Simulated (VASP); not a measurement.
Crystal: NaOs.

```
Na Os
1.0
     2.95572    0.00000    0.00000
     0.00000    2.95572    0.00000
     0.00000    0.00000    8.64310
Na Os
2 2
Direct
  0.00000 0.50000 0.87354
  0.50000 0.00000 0.12646
  0.00000 0.50000 0.38117
  0.50000 0.00000 0.61883
```

The cell was generated, and may not be a known phase.

| Quantity | Value |
| --- | --- |
| Program | VASP 6.6.1 |
| Task | relaxation of cell and atoms |
| Functional | PBE |
| Potentials or basis | VASP PAW PBE potentials, release 64 (Na_pv, Os) |
| Cutoff | 600 eV |
| k mesh | 7 × 7 × 3 |
| Occupations | gaussian, width 0.2 eV |
| Spin | no spin polarisation |

At the start: pressure -14.2 GPa; volume 18.88 Å³/atom.

Question: Where does the relaxation end?

Answer: Over 18 steps the energy falls by 509.3 meV/atom and the volume is 21.01 Å³/atom (+11.3 %); space group P4/nmm (No. 129, to 0.1 Å) before and after.

Step by step:
```tsv
step	energy change (eV)	largest force (eV/Å)	pressure (GPa)	volume (Å³)
1	0.0000	3.6907	-14.21	75.51
2	-0.4503	1.6540	34.80	58.65
3	-1.0835	2.0826	5.58	64.77
4	-1.0859	1.9544	6.79	64.41
5	-1.4859	0.8110	9.81	67.37
6	-1.4865	0.9179	10.00	67.47
7	-1.6766	0.7777	-3.26	75.73
8	-1.6823	0.7608	-1.56	74.35
9	-1.7455	0.6746	-1.11	75.51
10	-1.8663	0.5627	0.67	79.04
11	-1.8703	1.0320	1.42	80.23
12	-1.9072	0.6771	-0.29	82.01
13	-1.9300	0.2984	-2.59	84.75
14	-1.9703	0.2980	-1.59	84.34
15	-2.0161	0.5518	0.73	83.44
16	-2.0192	0.6634	1.68	83.10
17	-2.0369	0.0561	-0.56	84.12
18	-2.0370	0.0172	-0.40	84.04
```

Final structure:
```
Na Os
1.0
     2.92251    0.00000    0.00000
     0.00000    2.92251    0.00000
     0.00000    0.00000    9.83985
Na Os
2 2
Direct
  0.00000 0.50000 0.81841
  0.50000 0.00000 0.18159
  0.00000 0.50000 0.42554
  0.50000 0.00000 0.57446
```

The PBE cell relaxation behind this (4 atoms in its input) took 4.8 min on one MPI rank of Intel Xeon (Emerald Rapids). Command: `mpirun -np 1 vasp_std > vasp.out`. The host was shared with other jobs.
